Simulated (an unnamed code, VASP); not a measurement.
# One calculation of NaCl, two programs

Contents of INCAR:

```
PREC = Accurate
ENCUT = 520
EDIFF = 1E-6
ISMEAR = 0
SIGMA = 0.05
LREAL = F
LASPH = T
NELM = 60
ALGO = Normal
ISIF = 2
LWAVE = F
LCHARG = T
GGA = PS
LELF = T
LVHAR = T
NBANDS = 14
```

KPOINTS

```
regular mesh
0
Gamma
  8 8 8
```

Contents of POSCAR:

```
NaCl
1.0
    0.0000000000      2.9450200000      2.8317500000
    2.9450200000      0.0000000000      2.8317500000
    2.9450200000      2.9450200000      0.0000000000
Na Cl
1 1
Direct
    0.0000000000      0.0000000000      0.0000000000
    0.5000000000      0.5000000000      0.5000000000
```

Input for the unnamed code:

```yaml
crystal:
  lattice:
    - [0.0, 2.94502, 2.83175]
    - [2.94502, 0.0, 2.83175]
    - [2.94502, 2.94502, 0.0]
  atoms:
    - { symbol: Na, position: [0.0, 0.0, 0.0] }
    - { symbol: Cl, position: [0.5, 0.5, 0.5] }
basis:
  ecutwfc: 420
kpoints:
  mp_grid: { grid: [8, 8, 8] }
hamiltonian:
  xc: pbesol
scf:
  occupations: { method: gaussian, width: 0.05 }
output:
  forces: true
  stress: true
  eigenvalues: true
```

Change from the starting cell: strain +0.040 along x and y, +0.000 along z, atoms carried along.

Alike in both runs: task single point; functional PBEsol; k mesh 8 × 8 × 8; occupations gaussian, width 0.05 eV; no spin polarisation.

|  | VASP | unnamed code |
| --- | --- | --- |
| version | VASP 6.6.1 | unnamed code |
| potentials or method | VASP PAW PBE potentials, release 64 (Na_pv, Cl) | scalar-relativistic, plane waves, PAW |
| plane-wave cutoff (eV) | 520 | 420 |
| valence electrons in the cell | 14 | 16 |

|  | VASP | unnamed code | unnamed code less VASP |
| --- | --- | --- | --- |
| gap on the k mesh at the Fermi level (eV) | 4.61 | 4.62 | +0.003 |
| least direct gap on the mesh (eV) | 4.61 | 4.62 | +0.003 |
| pressure (GPa) | -2.1 | -2.1 | 0.00 |
| traceless stress, the component that is largest in VASP (GPa) | 0.62 | 0.61 | -0.014 |

VASP's potentials were made for PBE, not for PBEsol. With one functional, cell and mesh, what is left measures potentials, basis and numerics. VASP's potentials hold 14 valence electrons a cell and the unnamed code's 16, so a difference there can come from the potentials and not from the codes.

Run times:

- unnamed code: 2.2 s of wall time on 1 thread (processor not recorded), started by `dft run input.yaml --threads 1 --pin off --max-ram 1228MiB --backend cpu --events-out ev --progress --plain --runs-dir out`.

Each run was timed once on a host shared with other jobs, which can slow it. A run may also have computed things that aren't shown. The unnamed code was a development build. These times show the scale of the cost.
